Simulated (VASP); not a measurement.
# SiGe3 (an interface model) in VASP: notebook

Runs on SiGe3 (an interface model). Level: PBEsol. Tasks: single point.

Everything below comes from runs of VASP 6.6.1. Logs are shortened: lines on timing, memory, paths and dates and some standing lists are left out, and cuts for length are marked.

**1. The cell of the first run**

The cell holds layers of an interface, 4 atoms: a = 3.842 Å, b = 3.842 Å, c = 5.723 Å, α = 90.00°, β = 90.00°, γ = 90.00°.

**2. Single point, PBEsol**

Input file INCAR:

```
ALGO     = Normal         # electronic algorithm
EDIFF    = 1E-6           # SCF threshold, eV
ENCUT    = 410            # plane-wave cutoff, eV
GGA      = PS             # functional
GGA_COMPAT= F            
ISIF     = 2              # what is computed and relaxed
ISMEAR   = -1             # smearing method
LASPH    = T              # aspherical terms in the spheres
LCHARG   = F              # write CHGCAR
LREAL    = F              # projectors in reciprocal space
LWAVE    = F              # write WAVECAR
NBANDS   = 31             # bands
NELM     = 120            # most SCF steps
PREC     = Accurate       # precision mode
SIGMA    = 0.05           # smearing width, eV
```

Input file KPOINTS:

```
k-points
0
Gamma
  6 6 4
```

Input file POSCAR:

```
SiGe3
1.0
    2.7163950000      2.7163950000      0.0000000000
   -2.7163950000      2.7163950000      0.0000000000
    0.0000000000      0.0000000000      5.7230034338
Si Ge
1 3
Direct
    0.0000000000      0.0000000000      0.9930770000
    0.5000000000      0.0000000000      0.2373310000
    0.0000000000      0.5000000000      0.7488130000
    0.5000000000      0.5000000000      0.4930750000
```

Potentials or basis: VASP PAW PBE potentials, release 64 (Si, Ge_d).

Command:

```
$ cat potpaw_PBE.64/Si/POTCAR potpaw_PBE.64/Ge_d/POTCAR > POTCAR
$ mpirun -np 1 vasp_std > vasp.out
```

OUTCAR:

```text
EDIFF = 1E-6
   ENCUT = 410
   GGA = PS
   ISIF = 2
   ISMEAR = -1
   LASPH = T
   LREAL = F
   NELM = 120
   PREC = Accurate

 ion  position               nearest neighbor table
   1  0.000  0.000  0.993-   2 2.38   2 2.38   3 2.38   3 2.38
   2  0.500  0.000  0.237-   1 2.38   1 2.38   4 2.41   4 2.41
   3  0.000  0.500  0.749-   1 2.38   1 2.38   4 2.41   4 2.41
   4  0.500  0.500  0.493-   3 2.41   3 2.41   2 2.41   2 2.41

  LATTYP: Found a simple tetragonal cell.
 ALAT       =     3.8415626498
 C/A-ratio  =     1.4897592349

  Lattice vectors:

 A1 = (   2.7163950000,   2.7163950000,   0.0000000000)
 A2 = (  -2.7163950000,   2.7163950000,   0.0000000000)
 A3 = (   0.0000000000,   0.0000000000,   5.7230034338)

Analysis of symmetry for initial positions (statically):
=====================================================================
 Subroutine PRICEL returns:
 Original cell was already a primitive cell.

 Routine SETGRP: Setting up the symmetry group for a
 simple tetragonal supercell.

 Subroutine GETGRP returns: Found  4 space group operations
 (whereof  4 operations were pure point group operations)
 out of a pool of 16 trial point group operations.

The static configuration has the point symmetry C_2v.

Analysis of symmetry for dynamics (positions and initial velocities):
=====================================================================
 Subroutine PRICEL returns:
 Original cell was already a primitive cell.

 Routine SETGRP: Setting up the symmetry group for a
 simple tetragonal supercell.

 Subroutine GETGRP returns: Found  4 space group operations
 (whereof  4 operations were pure point group operations)
 out of a pool of 16 trial point group operations.

The dynamic configuration has the point symmetry C_2v.

 Subroutine INISYM returns: Found  4 space group operations
 (whereof  4 operations are pure point group operations),
 and found     1 'primitive' translations

----------------------------------------------------------------------------------------

                                     Primitive cell

  volume of cell :      84.4578

  direct lattice vectors                    reciprocal lattice vectors
     2.716395000  2.716395000  0.000000000     0.184067487  0.184067487  0.000000000
    -2.716395000  2.716395000  0.000000000    -0.184067487  0.184067487  0.000000000
     0.000000000  0.000000000  5.723003434     0.000000000  0.000000000  0.174733427

  length of vectors
     3.841562650  3.841562650  5.723003434     0.260310736  0.260310736  0.174733427

  position of ions in fractional coordinates (direct lattice)
     0.000000000  0.000000000  0.993077000
     0.500000000  0.000000000  0.237331000
     0.000000000  0.500000000  0.748813000
     0.500000000  0.500000000  0.493075000

  ion indices of the primitive-cell ions
   primitive index   ion index
                 1           1
                 2           2
                 3           3
                 4           4

----------------------------------------------------------------------------------------

 KPOINTS: k-points

Automatic generation of k-mesh.
 Grid dimensions read from file:
 generate k-points for:    6    6    4

 Generating k-lattice:

  Cartesian coordinates                     Fractional coordinates (reciprocal lattice)
     0.030677914  0.030677914  0.000000000     0.166666667  0.000000000  0.000000000
    -0.030677914  0.030677914  0.000000000     0.000000000  0.166666667  0.000000000
     0.000000000  0.000000000  0.043683357     0.000000000  0.000000000  0.250000000

  Length of vectors
     0.043385123  0.043385123  0.043683357

  Shift w.r.t. Gamma in fractional coordinates (k-lattice)
     0.000000000  0.000000000  0.000000000

 Subroutine IBZKPT returns following result:
 ===========================================

 Found     48 irreducible k-points:

 Following reciprocal coordinates:
            Coordinates               Weight
  0.000000  0.000000  0.000000      1.000000
  0.166667  0.000000  0.000000      2.000000
  0.000000  0.166667  0.000000      2.000000
  0.333333  0.000000  0.000000      2.000000
  0.000000  0.333333  0.000000      2.000000
  0.500000  0.000000  0.000000      1.000000
[... 16 lines left out ...]
  0.000000  0.500000  0.250000      2.000000
  0.166667  0.166667  0.250000      8.000000
 [... further k-points ...]
   k-points           NKPTS =     48   k-points in BZ     NKDIM =     48   number of bands    NBANDS=     31
   number of dos      NEDOS =    301   number of ions     NIONS =      4
   total plane-waves  NPLWV =  31360
   dimension x,y,z NGX =    28 NGY =   28 NGZ =   40
   dimension x,y,z NGXF=    56 NGYF=   56 NGZF=   80
   ions per type =               1   3
   NGX,Y,Z   is equivalent  to a cutoff of  12.12, 12.12, 11.62 a.u.
   NGXF,Y,Z  is equivalent  to a cutoff of  24.23, 24.23, 23.24 a.u.
 SYSTEM =  unknown system
   PREC   = accura    normal or accurate (medium, high low for compatibility)
   ISTART =      0    job   : 0-new  1-cont  2-samecut
   ICHARG =      2    charge: 1-file 2-atom 10-const
   ISPIN  =      1    spin polarized calculation?
   LNONCOLLINEAR =      F non collinear calculations
   LSORBIT =      F    spin-orbit coupling
   LASPH  =      T    aspherical Exc in radial PAW
   ENCUT  =  410.0 eV  30.13 Ry    5.49 a.u.   6.34  6.34  9.45*2*pi/ulx,y,z
   NELM   =    120;   NELMIN=  2; NELMDL= -5     # of ELM steps
   EDIFF  = 0.1E-05   stopping-criterion for ELM
   LREAL  =      F    real-space projection
   EDIFFG = 0.1E-04   stopping-criterion for IOM
   NSW    =      0    number of steps for IOM
   IBRION =     -1    ionic relax: 0-MD 1-quasi-New 2-CG
   NFREE  =      0    steps in history (QN), initial steepest desc. (CG)
   ISIF   =      2    stress and relaxation
   ISYM   =      2    0-nonsym 1-usesym 2-fastsym
   POTIM  = 0.5000    time-step for ionic-motion
   TEBEG  =    0.0;   TEEND  =   0.0 temperature during run
   PSTRESS=    0.0 pullay stress
   NELECT =      46.0000    total number of electrons
   NUPDOWN=      -1.0000    fix difference up-down
   EMIN   =  10.00;   EMAX   =-10.00  energy-range for DOS
   EFERMI =   0.00;   METHOD = LEGACY
   ISMEAR =    -1;   SIGMA  =   0.05  broadening in eV -4-tet -1-fermi 0-gaus
   EFERMI_NEDOS =   21; number of points for ismear=-14 and -15
   IALGO  =     38    algorithm
   IMIX   =      4    mixing-type and parameters
     AMIX     =   0.40;   BMIX     =  1.00
     AMIX_MAG =   1.60;   BMIX_MAG =  1.00
  volume/ion in A,a.u.               =      21.11       142.49
  Fermi-wavevector in a.u.,A,eV,Ry     =   1.336947  2.526463 24.319421  1.787427
  Thomas-Fermi vector in A             =   2.465534
   LORBIT       =      0    0 simple, 1 ext, 2 COOP (PROOUT), +10 PAW based schemes
   GGA     = PS    functional components
   LHFCALC =     F    Hartree Fock is set to
   AEXX    =    0.0000 exact exchange contribution
   IVDW    =     0    specifies the selected vdW correction
   LEPSILON=     F    determine dielectric tensor
   LRPA    =     F    only Hartree local field effects (RPA)
 non-spin polarized calculation
  energy-cutoff  :      410.00
  volume of cell :       84.46
 maximum number of plane-waves:      1605
 NGX is ok and might be reduce to    28
   NGX = 13   NGY = 13   NGZ = 19

 number of electron      46.0000018 magnetization

 Free energy of the ion-electron system (eV)
  ---------------------------------------------------
  ext. energy  EPLUGINS =         0.00000000
  ---------------------------------------------------
  free energy    TOTEN  =       -20.40819076 eV

  energy without entropy =      -20.40518222  energy(sigma->0) =      -20.40668649

 E-fermi :   5.6548     XC(G=0): -10.1883

 val. band max:        5.6293323780   @ k =   0.0000   0.0000   0.0000
 cond. band min:       5.6701326855   @ k =   0.5000   0.5000   0.0000
 fundamental gap:      0.0408003075
 Fermi energy:         5.6547769879

 k-point     1 :       0.0000    0.0000    0.0000
  band No.  band energies     occupation
      1     -19.2338      2.00000
      2     -19.2337      2.00000
      3     -19.1734      2.00000
      4     -19.1644      2.00000
      5     -19.1179      2.00000
      6     -19.0261      2.00000
[... 23 lines left out ...]
     30      12.1660      0.00000
     31      13.9610      0.00000

 k-point     2 :       0.1667    0.0000    0.0000
  band No.  band energies     occupation
      1     -19.2352      2.00000
      2     -19.2343      2.00000
      3     -19.1724      2.00000
      4     -19.1503      2.00000
      5     -19.1186      2.00000
      6     -19.0240      2.00000
[... 23 lines left out ...]
     30      13.2563      0.00000
     31      13.3082      0.00000

 k-point     3 :       0.0000    0.1667    0.0000
  band No.  band energies     occupation
      1     -19.2351      2.00000
      2     -19.2344      2.00000
      3     -19.1724      2.00000
      4     -19.1502      2.00000
      5     -19.1186      2.00000
      6     -19.0238      2.00000
[... 23 lines left out ...]
     30      13.2563      0.00000
     31      13.3083      0.00000

 k-point     4 :       0.3333    0.0000    0.0000
  band No.  band energies     occupation
      1     -19.2378      2.00000
      2     -19.2234      2.00000
      3     -19.1773      2.00000
      4     -19.1314      2.00000
      5     -19.1196      2.00000
      6     -19.0259      2.00000
[... 23 lines left out ...]
     30      11.8600      0.00000
     31      12.2294      0.00000

 k-point     5 :       0.0000    0.3333    0.0000
  band No.  band energies     occupation
      1     -19.2378      2.00000
      2     -19.2235      2.00000
      3     -19.1773      2.00000
      4     -19.1314      2.00000
      5     -19.1196      2.00000
      6     -19.0258      2.00000
[... 23 lines left out ...]
     30      11.8601      0.00000
     31      12.2296      0.00000
[... 542 lines left out ...]
     30      12.1109      0.00000
     31      12.2582      0.00000

 k-point    22 :       0.5000    0.0000    0.2500
  band No.  band energies     occupation
      1     -19.2386      2.00000
      2     -19.2057      2.00000
      3     -19.1896      2.00000
      4     -19.1279      2.00000
      5     -19.1212      2.00000
      6     -19.0258      2.00000
[... 23 lines left out ...]
     30      12.7209      0.00000
     31      13.0847      0.00000

 k-point    23 :       0.0000    0.5000    0.2500
  band No.  band energies     occupation
      1     -19.2385      2.00000
      2     -19.2057      2.00000
      3     -19.1897      2.00000
      4     -19.1278      2.00000
      5     -19.1212      2.00000
      6     -19.0256      2.00000
[... 23 lines left out ...]
     30      12.7208      0.00000
     31      13.0847      0.00000

 k-point    24 :       0.1667    0.1667    0.2500
  band No.  band energies     occupation
      1     -19.2398      2.00000
      2     -19.2308      2.00000
      3     -19.1690      2.00000
      4     -19.1381      2.00000
      5     -19.1195      2.00000
      6     -19.0235      2.00000
[... 23 lines left out ...]
     30      10.6437      0.00000
     31      12.5924      0.00000

 [... further k-points ...]
[... 5 lines left out ...]
  --------------------------------------------------------------------------------------
  -------------------------------------------------------------------------------------
  Total        2.4661759      2.4661759     -0.1015501      0.0007515      0.0000000      0.0000000
  in kB       46.7837229     46.7837229     -1.9264198      0.0142562      0.0000000      0.0000000
  external PRESSURE =      30.5470087 kB  Pullay stress =       0.0000000 kB

 VOLUME and BASIS-vectors are now :
 -----------------------------------------------------------------------------
  energy-cutoff  :      410.00
  volume of cell :       84.46
      direct lattice vectors                 reciprocal lattice vectors
     2.716395000  2.716395000  0.000000000     0.184067487  0.184067487  0.000000000
    -2.716395000  2.716395000  0.000000000    -0.184067487  0.184067487  0.000000000
     0.000000000  0.000000000  5.723003434     0.000000000  0.000000000  0.174733427

 POSITION                                       TOTAL-FORCE (eV/Angst)
 -----------------------------------------------------------------------------------
      0.00000      0.00000      5.68338         0.000000     -0.000000     -0.000349
      1.35820      1.35820      1.35825        -0.000000      0.000000     -0.009476
     -1.35820      1.35820      4.28546         0.000000     -0.000000      0.009147
      0.00000      2.71639      2.82187         0.000000     -0.000000      0.000678
 -----------------------------------------------------------------------------------
    total drift:                               -0.000000      0.000000     -0.000063

  FREE ENERGIE OF THE ION-ELECTRON SYSTEM (eV)
  ---------------------------------------------------
  free  energy   TOTEN  =       -20.4081907582 eV

  energy  without entropy=      -20.4051822247  energy(sigma->0) =      -20.40668649
```

Run time: 1.9 min. Hardware: 1 thread of Intel Xeon 8259CL, shared host; peak memory 0.22 GiB.

Results:

- Free energy: -20.4082 eV
- Pressure: 3.1 GPa
- Largest force: 0.009 eV/Å
- Band gap on the k mesh: 0.04 eV, indirect (least direct gap 0.66 eV)

Forces on the atoms (eV/Å):
```
Si   0.000  0.000  0.000
Ge   0.000  0.000 -0.009
Ge   0.000  0.000  0.009
Ge   0.000  0.000  0.001
```

Stress tensor (GPa, compression positive):
```
 4.68  0.00  0.00
 0.00  4.68  0.00
 0.00  0.00 -0.19
```

Caveat: the PAW data sets were made with another functional, which shifts forces and pressure a little.

**3. Single point, PBEsol**

This run uses another cell than the first one, of 21.22 Å³/atom, 1.005 times its volume.

Input file INCAR:

```
SYSTEM = SiGe3
  ALGO = Normal
  EDIFF = 1E-6
  ENCUT = 410
  GGA = PS
  GGA_COMPAT = .False.
  ISIF = 2
  ISMEAR = -1
  LASPH = .True.
  LCHARG = .True.
  LELF = .True.
  LREAL = .False.
  LVHAR = .True.
  LWAVE = .False.
  NBANDS = 31
  NELM = 120
  PREC = Accurate
  SIGMA = 0.05
```

Input file KPOINTS:

```
k-points
0
Gamma
  6 6 4
  0 0 0
```

Input file POSCAR:

```
SiGe3
1.0
    2.7163950000      2.7163950000      0.0000000000
   -2.7163950000      2.7163950000      0.0000000000
    0.0000000000      0.0000000000      5.7514680000
Si Ge
1 3
Direct
    0.0000000000      0.0000000000      0.0000000000
    0.5000000000      0.0000000000      0.2361480000
    0.0000000000      0.5000000000      0.7453830000
    0.5000000000      0.5000000000      0.4907650000
```

Potentials or basis: VASP PAW PBE potentials, release 64 (Si, Ge_d).

Command:

```
$ cat potpaw_PBE.64/Si/POTCAR potpaw_PBE.64/Ge_d/POTCAR > POTCAR
$ mpirun -np 1 vasp_std > vasp.out
```

Run time: 2.3 min. Hardware: 1 thread of Intel Xeon 8259CL, shared host; peak memory 0.22 GiB.

Results (log left out):

| Property | Result |
| --- | --- |
| Free energy | -20.3876 eV |
| Pressure | 2.7 GPa |
| Largest force | 0.714 eV/Å |
| Band gap on the k mesh | zero (band 23 reaches 5.71 eV, above the bottom of band 24 at 5.58 eV) |

Forces on the atoms (eV/Å):
```
Si   0.000  0.000 -0.714
Ge   0.000  0.000  0.183
Ge   0.000  0.000  0.389
Ge   0.000  0.000  0.142
```

Stress tensor (GPa, compression positive):
```
 4.48  1.04  0.00
 1.04  4.48  0.00
 0.00  0.00 -0.77
```

Levels at points of the mesh, in eV from the Fermi level:
```
           k point  band 19  band 20  band 21  band 22  band 23  band 24  band 25  band 26  band 27  band 28
(0.00, 0.00, 0.00)    -3.13    -3.03    -0.54    -0.14     0.09     0.60     0.70     1.07     2.18     2.35
(0.50, 0.00, 0.00)    -6.51    -4.42    -4.41    -1.38    -1.32     2.27     2.41     4.38     4.60     4.64
(0.00, 0.50, 0.00)    -6.28    -4.52    -4.35    -1.73    -1.26     1.99     2.45     4.49     4.62     4.72
(0.50, 0.50, 0.00)    -8.26    -3.53    -3.53    -3.44    -3.43     0.03     0.06     0.32     0.65     9.21
(0.00, 0.00, 0.50)    -4.59    -2.34    -2.09    -1.95    -1.90     0.84     1.28     2.68     2.79     5.45
(0.50, 0.00, 0.50)    -7.75    -1.97    -1.91    -1.29    -1.21     0.09     0.58     3.20     3.52     3.56
(0.00, 0.50, 0.50)    -7.51    -1.83    -1.82    -1.67    -1.14    -0.04     0.59     2.84     3.57     3.60
(0.50, 0.50, 0.50)    -8.14    -4.34    -4.26    -4.26    -4.26     3.48     3.77     3.80     3.95     3.99
```

Caveat: the PAW data sets were made with another functional, which shifts forces and pressure a little.
